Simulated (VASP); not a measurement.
# Ga2SnO4 (P3) in VASP: single point with PBE

Aim: the single point of Ga2SnO4 with PBE.

Everything below comes from runs of VASP 6.6.1. Logs are shortened: lines on timing, memory, paths and dates and some standing lists are left out, and cuts for length are marked.

**1. The cell of the first run**

It takes space group P3 (No. 143, trigonal). The conventional cell has a = 4.068 Å, b = 4.068 Å, c = 7.635 Å, α = 90.00°, β = 90.00°, γ = 120.00°. Within 2.7 Å of Ga (site symmetry 3) lie 3 O at 1.97 Å and 1 Ga at 2.67 Å. Within 2.7 Å of Ga (site symmetry 3) lie 6 O at 1.95 to 2.63 Å and 1 Ga at 2.67 Å. Within 2.7 Å of Sn (site symmetry 3) lie 1 O at 2.02 Å. O (site symmetry 1) has 2 Ga at 1.95 to 1.97 Å and 6 O at 2.24 to 2.49 Å within 2.6 Å. Within 2.7 Å of O (site symmetry 3) lie 1 Sn at 2.02 Å and 3 Ga at 2.63 Å.

The cell was generated, and may not be a known phase.

**2. Single point, PBE**

Input file INCAR:

```
SYSTEM = Ga2SnO4
ALGO = Normal ; EDIFF = 1E-6
ENCUT = 600 ; GGA = PE
GGA_COMPAT = .False. ; ISIF = 2
ISMEAR = 0 ; LASPH = .True.
LCHARG = .True. ; LELF = .True.
LREAL = .False. ; LVHAR = .True.
LWAVE = .False. ; NBANDS = 41
NELM = 120 ; PREC = Accurate
SIGMA = 0.15
```

Input file KPOINTS:

```
k-points
0
Gamma
  3 3 2
  0 0 0
```

Input file POSCAR:

```
Ga2SnO4
1.0
    4.0676981360      0.0000000000      0.0000000000
   -2.0338490680      3.5227299207      0.0000000000
    0.0000000000      0.0000000000      7.6347352217
Ga Sn O
2 1 4
Direct
    0.6666666667      0.3333333333      0.3725021937
    0.6666666667      0.3333333333      0.7221134480
    0.3333333333      0.6666666667      0.1424602477
    0.6737036248      0.9835470163      0.5491106430
    0.0164529837      0.6901566085      0.5491106430
    0.3098433915      0.3262963752      0.5491106430
    0.3333333333      0.6666666667      0.8782423616
```

Potentials or basis: VASP PAW PBE potentials, release 64 (Ga_d, Sn_d, O).

Run with:

```sh
cat potpaw_PBE.64/Ga_d/POTCAR potpaw_PBE.64/Sn_d/POTCAR potpaw_PBE.64/O/POTCAR > POTCAR
mpirun -np 1 vasp_std > vasp.out
```

OUTCAR:

```text
SYSTEM = Ga2SnO4
   EDIFF = 1E-6
   ENCUT = 600
   GGA = PE
   ISIF = 2
   ISMEAR = 0
   LASPH = .True.
   LREAL = .False.
   NELM = 120
   PREC = Accurate

 ion  position               nearest neighbor table
   1  0.667  0.333  0.373-   4 1.97   5 1.97   6 1.97   2 2.67   3 2.93   3 2.93   3 2.93
   2  0.667  0.333  0.722-   4 1.95   5 1.95   6 1.95   1 2.67
   3  0.333  0.667  0.142-   7 2.02   1 2.93   1 2.93   1 2.93
   4  0.674  0.984  0.549-   2 1.95   1 1.97
   5  0.016  0.690  0.549-   2 1.95   1 1.97
   6  0.310  0.326  0.549-   2 1.95   1 1.97
   7  0.333  0.667  0.878-   3 2.02

  LATTYP: Found a hexagonal cell.
 ALAT       =     4.0676981360
 C/A-ratio  =     1.8769178455

  Lattice vectors:

 A1 = (   4.0676981360,   0.0000000000,   0.0000000000)
 A2 = (  -2.0338490680,   3.5227299207,   0.0000000000)
 A3 = (   0.0000000000,   0.0000000000,   7.6347352217)

Analysis of symmetry for initial positions (statically):
=====================================================================
 Subroutine PRICEL returns:
 Original cell was already a primitive cell.

 Routine SETGRP: Setting up the symmetry group for a
 hexagonal supercell.

 Subroutine GETGRP returns: Found  3 space group operations
 (whereof  3 operations were pure point group operations)
 out of a pool of 24 trial point group operations.

The static configuration has the point symmetry C_3 .

Analysis of symmetry for dynamics (positions and initial velocities):
=====================================================================
 Subroutine PRICEL returns:
 Original cell was already a primitive cell.

 Routine SETGRP: Setting up the symmetry group for a
 hexagonal supercell.

 Subroutine GETGRP returns: Found  3 space group operations
 (whereof  3 operations were pure point group operations)
 out of a pool of 24 trial point group operations.

The dynamic configuration has the point symmetry C_3 .

 Subroutine INISYM returns: Found  3 space group operations
 (whereof  3 operations are pure point group operations),
 and found     1 'primitive' translations

----------------------------------------------------------------------------------------

                                     Primitive cell

  volume of cell :     109.4012

[... 78 lines left out ...]
   NELM   =    120;   NELMIN=  2; NELMDL= -5     # of ELM steps
   EDIFF  = 0.1E-05   stopping-criterion for ELM
   LREAL  =      F    real-space projection
   EDIFFG = 0.1E-04   stopping-criterion for IOM
   NSW    =      0    number of steps for IOM
   IBRION =     -1    ionic relax: 0-MD 1-quasi-New 2-CG
   NFREE  =      0    steps in history (QN), initial steepest desc. (CG)
   ISIF   =      2    stress and relaxation
   ISYM   =      2    0-nonsym 1-usesym 2-fastsym
   POTIM  = 0.5000    time-step for ionic-motion
   TEBEG  =    0.0;   TEEND  =   0.0 temperature during run
   PSTRESS=    0.0 pullay stress
   NELECT =      64.0000    total number of electrons
   NUPDOWN=      -1.0000    fix difference up-down
   EMIN   =  10.00;   EMAX   =-10.00  energy-range for DOS
   EFERMI =   0.00;   METHOD = LEGACY
   ISMEAR =     0;   SIGMA  =   0.15  broadening in eV -4-tet -1-fermi 0-gaus
   EFERMI_NEDOS =   21; number of points for ismear=-14 and -15
   IALGO  =     38    algorithm
   IMIX   =      4    mixing-type and parameters
     AMIX     =   0.40;   BMIX     =  1.00
     AMIX_MAG =   1.60;   BMIX_MAG =  1.00
  volume/ion in A,a.u.               =      15.63       105.47
  Fermi-wavevector in a.u.,A,eV,Ry     =   1.369181  2.587377 25.506245  1.874656
  Thomas-Fermi vector in A             =   2.495079
   LORBIT       =      0    0 simple, 1 ext, 2 COOP (PROOUT), +10 PAW based schemes
   GGA     = PE    functional components
   LHFCALC =     F    Hartree Fock is set to
   AEXX    =    0.0000 exact exchange contribution
   IVDW    =     0    specifies the selected vdW correction
   LEPSILON=     F    determine dielectric tensor
   LRPA    =     F    only Hartree local field effects (RPA)
 non-spin polarized calculation
 Gauss-broadening in eV      SIGMA  =   0.15
  energy-cutoff  :      600.00
  volume of cell :      109.40
 maximum number of plane-waves:      3690
   NGX = 17   NGY = 17   NGZ = 31

 number of electron      64.0000011 magnetization

 Free energy of the ion-electron system (eV)
  ---------------------------------------------------
  ext. energy  EPLUGINS =         0.00000000
  ---------------------------------------------------
  free energy    TOTEN  =       -31.19738953 eV

  energy without entropy =      -31.17002064  energy(sigma->0) =      -31.18370508

 E-fermi :   3.5451     XC(G=0): -10.0200

 val. band max:        3.5177255880   @ k =   0.0000   0.0000   0.0000
 cond. band min:       3.5878184523   @ k =   0.3333   0.3333   0.0000
 fundamental gap:      0.0700928643
 Fermi energy:         3.5450943012

 k-point     1 :       0.0000    0.0000    0.0000
  band No.  band energies     occupation
      1     -17.6859      2.00000
      2     -17.5599      2.00000
      3     -17.5599      2.00000
      4     -17.4345      2.00000
      5     -17.4345      2.00000
      6     -16.3291      2.00000
[... 253 lines left out ...]
     40      11.4460      0.00000
     41      12.6994      0.00000

------------------------ aborting loop because EDIFF is reached ----------------------------------------

  FORCE on cell =-STRESS in cart. coord.  units (eV):
  Direction    XX          YY          ZZ          XY          YZ          ZX
  --------------------------------------------------------------------------------------
  -------------------------------------------------------------------------------------
  Total       -0.0797000     -0.0797000     -0.0749331      0.0000001     -0.0000000      0.0000000
  in kB       -1.1672041     -1.1672041     -1.0973938      0.0000014     -0.0000000      0.0000000
  external PRESSURE =      -1.1439340 kB  Pullay stress =       0.0000000 kB

 VOLUME and BASIS-vectors are now :
 -----------------------------------------------------------------------------
  energy-cutoff  :      600.00
  volume of cell :      109.40
      direct lattice vectors                 reciprocal lattice vectors
     4.067698136  0.000000000  0.000000000     0.245839285  0.141935377  0.000000000
    -2.033849068  3.522729921  0.000000000     0.000000000  0.283870754  0.000000000
     0.000000000  0.000000000  7.634735222     0.000000000  0.000000000  0.130980312

 POSITION                                       TOTAL-FORCE (eV/Angst)
 -----------------------------------------------------------------------------------
      2.03385      1.17424      2.84396         0.000000     -0.000000     -0.087462
      2.03385      1.17424      5.51314         0.000000     -0.000000      0.202209
     -0.00000      2.34849      1.08765         0.000000     -0.000000      0.050965
      0.74004      3.46477      4.19231         0.055490     -0.097470     -0.034529
     -1.33675      2.43124      4.19231         0.056667      0.096791     -0.034529
      0.59671      1.14945      4.19231        -0.112156      0.000680     -0.034529
     -0.00000      2.34849      6.70515         0.000000     -0.000000     -0.062124
 -----------------------------------------------------------------------------------
    total drift:                                0.000002     -0.000001     -0.000672

  FREE ENERGIE OF THE ION-ELECTRON SYSTEM (eV)
  ---------------------------------------------------
  free  energy   TOTEN  =       -31.1973895267 eV

  energy  without entropy=      -31.1700206375  energy(sigma->0) =      -31.18370508
```

stdout:

```text
POSCAR found type information on POSCAR GaSnO
 POSCAR found :  3 types and       7 ions
 scaLAPACK will be used
 LDA part: xc-table for (Slater+PW92), standard interpolation
 POSCAR, INCAR and KPOINTS ok, starting setup
 FFT: planning ... GRIDC
 FFT: planning ... GRID_SOFT
 FFT: planning ... GRID
 WAVECAR not read
 entering main loop
```

Run time: 63 s. Hardware: 1 thread of Intel Xeon 8481C, shared host; peak memory 0.25 GiB.

What came out:

- Free energy: -31.1974 eV
- Pressure: -0.1 GPa
- Largest force: 0.202 eV/Å
- Band gap on the k mesh: zero (bands 32 and 33 overlap by 1.03 eV)

Forces on the atoms (eV/Å):
```
Ga   0.000  0.000 -0.087
Ga   0.000  0.000  0.202
Sn   0.000  0.000  0.051
O    0.055 -0.097 -0.035
O    0.057  0.097 -0.035
O   -0.112  0.001 -0.035
O    0.000  0.000 -0.062
```

Levels at points of the mesh, in eV from the Fermi level:
```csv
k point,band 30,band 31,band 32,band 33,band 34,band 35
"(0.00, 0.00, 0.00)",-2.08,-0.03,0.95,0.95,1.90,3.49
"(0.00, 0.00, 0.50)",-2.00,-1.17,0.95,0.95,2.35,3.49
```

Caveat: the k points lie up to 0.59 Å⁻¹ apart, too coarse for converged energies and pressures of a metal; spin-orbit coupling is left out, which moves the levels of the heavy elements.

The gap in the log of VASP goes by the Fermi energy; the results here count the filled bands.